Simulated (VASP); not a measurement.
# ZnSe2 (Pnnm) in VASP: a series of runs

Runs on ZnSe2. Level: PBE. Tasks: single point, relaxation of cell and atoms.

Program: VASP 6.6.1. These are calculated values, not measurements. Logs are shortened: lines on timing, memory, paths and dates and some standing lists are left out, and cuts for length are marked.

### 1 The cell of the first run

It takes space group Pnnm (No. 58, orthorhombic). Conventional cell: a = 5.001 Å, b = 6.071 Å, c = 3.796 Å, α = 90.00°, β = 90.00°, γ = 90.00°. Zn (site symmetry 2/m) has 6 Se at 2.49 to 2.53 Å within 3.3 Å. Within 4.1 Å of Se (site symmetry m) lie 6 Zn at 2.49 to 4.07 Å and 12 Se at 2.53 to 3.80 Å.

The cell was built from a structure type or drawn by symmetry, and may not be a known phase.

### 2 Single point, PBE

INCAR

```
SYSTEM = ZnSe2
ALGO = Normal ; EDIFF = 1E-7
ENCUT = 520 ; GGA = PE
ISIF = 2 ; ISMEAR = 0
LASPH = .True. ; LCHARG = .True.
LELF = .True. ; LREAL = .False.
LVHAR = .True. ; LWAVE = .False.
NBANDS = 33 ; NELM = 100
PREC = Accurate ; SIGMA = 0.1
```

KPOINTS

```
k-points
0
Gamma
  4 4 4
  0 0 0
```

POSCAR

```
ZnSe2
1.0
    5.0007729000      0.0000000000      0.0000000000
    0.0000000000      6.0707578600      0.0000000000
    0.0000000000      0.0000000000      3.7956315000
Zn Se
2 4
Direct
    0.0000000000      0.0000000000      0.0000000000
    0.5000000000      0.5000000000      0.5000000000
    0.2029999900      0.3750000000      0.0000000000
    0.2970000100      0.8750000000      0.5000000000
    0.7970000100      0.6250000000      0.0000000000
    0.7029999900      0.1250000000      0.5000000000
```

Potentials or basis: VASP PAW PBE potentials, release 64 (Zn, Se).

Started as:

```sh
$ cat potpaw_PBE.64/Zn/POTCAR potpaw_PBE.64/Se/POTCAR > POTCAR
$ mpirun -np 1 vasp_std > vasp.out
```

OUTCAR:

```text
SYSTEM = ZnSe2
   EDIFF = 1E-7
   ENCUT = 520
   GGA = PE
   ISIF = 2
   ISMEAR = 0
   LASPH = .True.
   LREAL = .False.
   NELM = 100
   PREC = Accurate

 ion  position               nearest neighbor table
   1  0.000  0.000  0.000-   3 2.49   5 2.49   4 2.53   6 2.53   4 2.53   6 2.53
   2  0.500  0.500  0.500-   4 2.49   6 2.49   5 2.53   3 2.53   3 2.53   5 2.53
   3  0.203  0.375  0.000-   1 2.49   2 2.53   2 2.53   5 2.53
   4  0.297  0.875  0.500-   2 2.49   1 2.53   1 2.53   6 2.53
   5  0.797  0.625  0.000-   1 2.49   2 2.53   2 2.53   3 2.53
   6  0.703  0.125  0.500-   2 2.49   1 2.53   1 2.53   4 2.53

  LATTYP: Found a simple orthorhombic cell.
 ALAT       =     3.7956315000
 B/A-ratio  =     1.3175074820
 C/A-ratio  =     1.5994065441

  Lattice vectors:

 A1 = (   0.0000000000,   0.0000000000,   3.7956315000)
 A2 = (   5.0007729000,   0.0000000000,   0.0000000000)
 A3 = (   0.0000000000,   6.0707578600,   0.0000000000)

Analysis of symmetry for initial positions (statically):
=====================================================================
 Subroutine PRICEL returns:
 Original cell was already a primitive cell.

 Routine SETGRP: Setting up the symmetry group for a
 simple orthorhombic supercell.

 Subroutine GETGRP returns: Found  8 space group operations
 (whereof  4 operations were pure point group operations)
 out of a pool of  8 trial point group operations.

The static configuration has the point symmetry C_2h.
 The point group associated with its full space group is D_2h.

Analysis of symmetry for dynamics (positions and initial velocities):
=====================================================================
 Subroutine PRICEL returns:
 Original cell was already a primitive cell.

 Routine SETGRP: Setting up the symmetry group for a
 simple orthorhombic supercell.

 Subroutine GETGRP returns: Found  8 space group operations
 (whereof  4 operations were pure point group operations)
 out of a pool of  8 trial point group operations.

The dynamic configuration has the point symmetry C_2h.
 The point group associated with its full space group is D_2h.

 Subroutine INISYM returns: Found  8 space group operations
 (whereof  4 operations are pure point group operations),
 and found     1 'primitive' translations

----------------------------------------------------------------------------------------

                                     Primitive cell

  volume of cell :     115.2296

  direct lattice vectors                    reciprocal lattice vectors
     5.000772900  0.000000000  0.000000000     0.199969089  0.000000000  0.000000000
     0.000000000  6.070757860  0.000000000     0.000000000  0.164724079  0.000000000
     0.000000000  0.000000000  3.795631500     0.000000000  0.000000000  0.263460771

  length of vectors
     5.000772900  6.070757860  3.795631500     0.199969089  0.164724079  0.263460771

  position of ions in fractional coordinates (direct lattice)
     0.000000000  0.000000000  0.000000000
     0.500000000  0.500000000  0.500000000
     0.202999990  0.375000000  0.000000000
     0.297000010  0.875000000  0.500000000
     0.797000010  0.625000000  0.000000000
     0.702999990  0.125000000  0.500000000

  ion indices of the primitive-cell ions
   primitive index   ion index
                 1           1
                 2           2
                 3           3
                 4           4
                 5           5
                 6           6

----------------------------------------------------------------------------------------

 KPOINTS: k-points

Automatic generation of k-mesh.
 Grid dimensions read from file:
 generate k-points for:    4    4    4

 Generating k-lattice:

  Cartesian coordinates                     Fractional coordinates (reciprocal lattice)
     0.049992272  0.000000000  0.000000000     0.250000000  0.000000000  0.000000000
     0.000000000  0.041181020  0.000000000     0.000000000  0.250000000  0.000000000
     0.000000000  0.000000000  0.065865193     0.000000000  0.000000000  0.250000000

  Length of vectors
     0.049992272  0.041181020  0.065865193

  Shift w.r.t. Gamma in fractional coordinates (k-lattice)
     0.000000000  0.000000000  0.000000000

 Subroutine IBZKPT returns following result:
 ===========================================

 Found     27 irreducible k-points:

 Following reciprocal coordinates:
            Coordinates               Weight
  0.000000  0.000000  0.000000      1.000000
  0.250000  0.000000  0.000000      2.000000
  0.500000  0.000000  0.000000      1.000000
  0.000000  0.250000  0.000000      2.000000
  0.250000  0.250000  0.000000      4.000000
  0.500000  0.250000  0.000000      2.000000
[... 16 lines left out ...]
  0.250000  0.250000  0.500000      4.000000
  0.500000  0.250000  0.500000      2.000000
 [... further k-points ...]
   k-points           NKPTS =     27   k-points in BZ     NKDIM =     27   number of bands    NBANDS=     33
   number of dos      NEDOS =    301   number of ions     NIONS =      6
   total plane-waves  NPLWV =  53760
   dimension x,y,z NGX =    40 NGY =   48 NGZ =   28
   dimension x,y,z NGXF=    80 NGYF=   96 NGZF=   56
   ions per type =               2   4
   NGX,Y,Z   is equivalent  to a cutoff of  13.30, 13.14, 12.26 a.u.
   NGXF,Y,Z  is equivalent  to a cutoff of  26.60, 26.29, 24.53 a.u.
 SYSTEM =  ZnSe2
   PREC   = accura    normal or accurate (medium, high low for compatibility)
   ISTART =      0    job   : 0-new  1-cont  2-samecut
   ICHARG =      2    charge: 1-file 2-atom 10-const
   ISPIN  =      1    spin polarized calculation?
   LNONCOLLINEAR =      F non collinear calculations
   LSORBIT =      F    spin-orbit coupling
   LASPH  =      T    aspherical Exc in radial PAW
   ENCUT  =  520.0 eV  38.22 Ry    6.18 a.u.   9.30 11.29  7.06*2*pi/ulx,y,z
   NELM   =    100;   NELMIN=  2; NELMDL= -5     # of ELM steps
   EDIFF  = 0.1E-06   stopping-criterion for ELM
   LREAL  =      F    real-space projection
   EDIFFG = 0.1E-05   stopping-criterion for IOM
   NSW    =      0    number of steps for IOM
   IBRION =     -1    ionic relax: 0-MD 1-quasi-New 2-CG
   NFREE  =      0    steps in history (QN), initial steepest desc. (CG)
   ISIF   =      2    stress and relaxation
   ISYM   =      2    0-nonsym 1-usesym 2-fastsym
   POTIM  = 0.5000    time-step for ionic-motion
   TEBEG  =    0.0;   TEEND  =   0.0 temperature during run
   PSTRESS=    0.0 pullay stress
   NELECT =      48.0000    total number of electrons
   NUPDOWN=      -1.0000    fix difference up-down
   EMIN   =  10.00;   EMAX   =-10.00  energy-range for DOS
   EFERMI =   0.00;   METHOD = LEGACY
   ISMEAR =     0;   SIGMA  =   0.10  broadening in eV -4-tet -1-fermi 0-gaus
   EFERMI_NEDOS =   21; number of points for ismear=-14 and -15
   IALGO  =     38    algorithm
   IMIX   =      4    mixing-type and parameters
     AMIX     =   0.40;   BMIX     =  1.00
     AMIX_MAG =   1.60;   BMIX_MAG =  1.00
  volume/ion in A,a.u.               =      19.20       129.60
  Fermi-wavevector in a.u.,A,eV,Ry     =   1.222645  2.310465 20.338832  1.494862
  Thomas-Fermi vector in A             =   2.357785
   LORBIT       =      0    0 simple, 1 ext, 2 COOP (PROOUT), +10 PAW based schemes
   GGA     = PE    functional components
   LHFCALC =     F    Hartree Fock is set to
   AEXX    =    0.0000 exact exchange contribution
   IVDW    =     0    specifies the selected vdW correction
   LEPSILON=     F    determine dielectric tensor
   LRPA    =     F    only Hartree local field effects (RPA)
 non-spin polarized calculation
 Gauss-broadening in eV      SIGMA  =   0.10
  energy-cutoff  :      520.00
  volume of cell :      115.23
 maximum number of plane-waves:      3144
 NGX is ok and might be reduce to    40
   NGX = 19   NGY = 23   NGZ = 15

 number of electron      48.0000017 magnetization

 Free energy of the ion-electron system (eV)
  ---------------------------------------------------
  ext. energy  EPLUGINS =         0.00000000
  ---------------------------------------------------
  free energy    TOTEN  =       -17.14368411 eV

  energy without entropy =      -17.13386786  energy(sigma->0) =      -17.13877598

 E-fermi :   4.6465     XC(G=0): -10.4368

 val. band max:        4.6410968596   @ k =   0.0000   0.0000   0.0000
 cond. band min:       4.6689726390   @ k =   0.0000   0.2500   0.0000
 fundamental gap:      0.0278757794
 Fermi energy:         4.6464625834

 k-point     1 :       0.0000    0.0000    0.0000
  band No.  band energies     occupation
      1     -11.0700      2.00000
      2      -9.3577      2.00000
      3      -8.0733      2.00000
      4      -7.6677      2.00000
      5      -3.1882      2.00000
      6      -3.0229      2.00000
[... 25 lines left out ...]
     32      11.3688      0.00000
     33      11.6918      0.00000

 k-point     2 :       0.2500    0.0000    0.0000
  band No.  band energies     occupation
      1     -10.7877      2.00000
      2      -9.3780      2.00000
      3      -8.2203      2.00000
      4      -8.1570      2.00000
      5      -2.9785      2.00000
      6      -2.9301      2.00000
[... 25 lines left out ...]
     32      11.1885      0.00000
     33      11.3610      0.00000

 k-point     3 :       0.5000    0.0000    0.0000
  band No.  band energies     occupation
      1     -10.0257      2.00000
      2     -10.0257      2.00000
      3      -8.3863      2.00000
      4      -8.3863      2.00000
      5      -2.9320      2.00000
      6      -2.9320      2.00000
[... 25 lines left out ...]
     32      10.6563      0.00000
     33      11.6698      0.00000

 k-point     4 :       0.0000    0.2500    0.0000
  band No.  band energies     occupation
      1     -10.8930      2.00000
      2      -9.7439      2.00000
      3      -7.9113      2.00000
      4      -7.6760      2.00000
      5      -3.0940      2.00000
      6      -2.9619      2.00000
[... 25 lines left out ...]
     32      10.7415      0.00000
     33      12.1421      0.00000

 k-point     5 :       0.2500    0.2500    0.0000
  band No.  band energies     occupation
      1     -10.6204      2.00000
      2      -9.6211      2.00000
      3      -8.3323      2.00000
      4      -8.0731      2.00000
      5      -3.0987      2.00000
      6      -2.8783      2.00000
[... 604 lines left out ...]
 k-point    22 :       0.0000    0.2500    0.5000
  band No.  band energies     occupation
      1      -9.8329      2.00000
      2      -9.8329      2.00000
      3      -7.7520      2.00000
      4      -7.7520      2.00000
      5      -2.9026      2.00000
      6      -2.9026      2.00000
[... 25 lines left out ...]
     32      11.5959      0.00000
     33      12.8907      0.00000

 k-point    23 :       0.2500    0.2500    0.5000
  band No.  band energies     occupation
      1      -9.6979      2.00000
      2      -9.6952      2.00000
      3      -7.9332      2.00000
      4      -7.9289      2.00000
      5      -2.9144      2.00000
      6      -2.8986      2.00000
[... 25 lines left out ...]
     32      11.3925      0.00000
     33      12.2834      0.00000

 k-point    24 :       0.5000    0.2500    0.5000
  band No.  band energies     occupation
      1      -9.5235      2.00000
      2      -9.5235      2.00000
      3      -8.1514      2.00000
      4      -8.1514      2.00000
      5      -2.8994      2.00000
      6      -2.8994      2.00000
[... 25 lines left out ...]
     32      10.7336      0.00000
     33      12.4436      0.00000

 [... further k-points ...]

------------------------ aborting loop because EDIFF is reached ----------------------------------------

  FORCE on cell =-STRESS in cart. coord.  units (eV):
  Direction    XX          YY          ZZ          XY          YZ          ZX
  --------------------------------------------------------------------------------------
  -------------------------------------------------------------------------------------
  Total        5.2604334      8.1692716      8.8707694      0.0000000      0.0000000      0.0000000
  in kB       73.1422002    113.5873144    123.3410908      0.0000000      0.0000000      0.0000000
  external PRESSURE =     103.3568685 kB  Pullay stress =       0.0000000 kB

 VOLUME and BASIS-vectors are now :
 -----------------------------------------------------------------------------
  energy-cutoff  :      520.00
  volume of cell :      115.23
      direct lattice vectors                 reciprocal lattice vectors
     5.000772900  0.000000000  0.000000000     0.199969089  0.000000000  0.000000000
     0.000000000  6.070757860  0.000000000     0.000000000  0.164724079  0.000000000
     0.000000000  0.000000000  3.795631500     0.000000000  0.000000000  0.263460771

 POSITION                                       TOTAL-FORCE (eV/Angst)
 -----------------------------------------------------------------------------------
      0.00000      0.00000      0.00000        -0.000000      0.000000      0.000000
      2.50039      3.03538      1.89782        -0.000000      0.000000      0.000000
      1.01516      2.27653      0.00000        -1.083843      0.708735     -0.000000
      1.48523      5.31191      1.89782         1.083843      0.708735      0.000000
      3.98562      3.79422      0.00000         1.083843     -0.708735      0.000000
      3.51554      0.75884      1.89782        -1.083843     -0.708735     -0.000000
 -----------------------------------------------------------------------------------
    total drift:                               -0.000000      0.000000     -0.000000

  FREE ENERGIE OF THE ION-ELECTRON SYSTEM (eV)
  ---------------------------------------------------
  free  energy   TOTEN  =       -17.1436841083 eV

  energy  without entropy=      -17.1338678604  energy(sigma->0) =      -17.13877598
```

Wall time 45 s (1 thread of Intel Xeon 6975P-C (Granite Rapids), shared host); peak memory 0.26 GiB.

What came out:

```
Free energy            : -17.1437 eV
Pressure               : 10.3 GPa
Largest force          : 1.295 eV/Å
Band gap on the k mesh : zero (bands 24 and 25 overlap by 0.06 eV)
```

Forces in eV/Å, atoms in the order of the input:
```
Zn   0.000  0.000  0.000
Zn   0.000  0.000  0.000
Se  -1.084  0.709  0.000
Se   1.084  0.709  0.000
Se   1.084 -0.709  0.000
Se  -1.084 -0.709  0.000
```

Levels at points of the mesh, in eV from the Fermi level:
```
           k point  band 22  band 23  band 24  band 25  band 26  band 27
(0.00, 0.00, 0.00)    -0.58    -0.41    -0.01     0.90     1.98     2.56
(0.50, 0.00, 0.00)    -1.03    -0.92    -0.92     0.33     0.33     2.85
(0.00, 0.50, 0.00)    -2.28     0.04     0.04     0.34     0.34     3.67
(0.50, 0.50, 0.00)    -1.92    -1.62    -1.62     1.00     1.00     2.90
(0.00, 0.00, 0.50)    -2.32    -2.19    -2.19     0.26     0.26     2.53
(0.50, 0.00, 0.50)    -4.03    -0.12    -0.12     1.07     1.07     4.95
(0.00, 0.50, 0.50)    -3.04    -1.47    -1.47     0.59     0.59     2.79
(0.50, 0.50, 0.50)    -1.71    -1.32    -1.32     0.15     0.15     3.61
```

Caveat: the k points lie up to 0.41 Å⁻¹ apart; semilocal functionals underestimate gaps, so a narrow gap can read as zero; forces of over 1 eV/Å act on the atoms, so gaps and moduli don't describe the material at rest.

(Part 1 of 2 ends here.)
